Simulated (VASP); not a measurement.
SiS5, 6 atoms in the cell. Symmetry: F-43m, No. 216, cubic system. The conventional cell has a = 8.774 Å, b = 8.774 Å, c = 8.774 Å, α = 90.00°, β = 90.00°, γ = 90.00°. Si (site symmetry -43m) has 4 S at 2.12 Å within 2.8 Å. Within 2.8 Å of S (site symmetry 3m) lie 1 Si at 2.12 Å and 3 S at 2.75 Å. Within 4.7 Å of S (site symmetry -43m) lie 12 S at 3.61 Å and 6 Si at 4.39 Å. The cell was generated, and may not be a known phase.

```yaml
Program: VASP 6.6.1
Task: relaxation of cell and atoms
Functional: PBE
Potentials_or_basis: VASP PAW PBE potentials, release 64 (Si, S)
Cutoff: 600 eV
k_mesh: 8 × 8 × 8
Occupations: gaussian, width 0.1 eV
Spin: no spin polarisation
Dipole_correction: no
Further_INCAR_settings: ALGO = Normal; EDIFF = 1e-06; IBRION = 2; EDIFFG = -0.01; NSW = 100; ISIF = 3
```

Potentials or basis: VASP PAW PBE potentials, release 64 (Si, S).

Command:

```sh
$ cat potpaw_PBE.64/Si/POTCAR potpaw_PBE.64/S/POTCAR > POTCAR
$ mpirun -np 1 vasp_std > vasp.out
```

Hardware: 1 thread of Intel Xeon 8481C, on a shared host.

How long does it take, and how much memory?

Run time: 6.7 min on 1 thread of Intel Xeon 8481C, with other jobs on the host, peak memory 0.41 GiB. Counts: scf iterations 47, k points 29, ion steps 5.
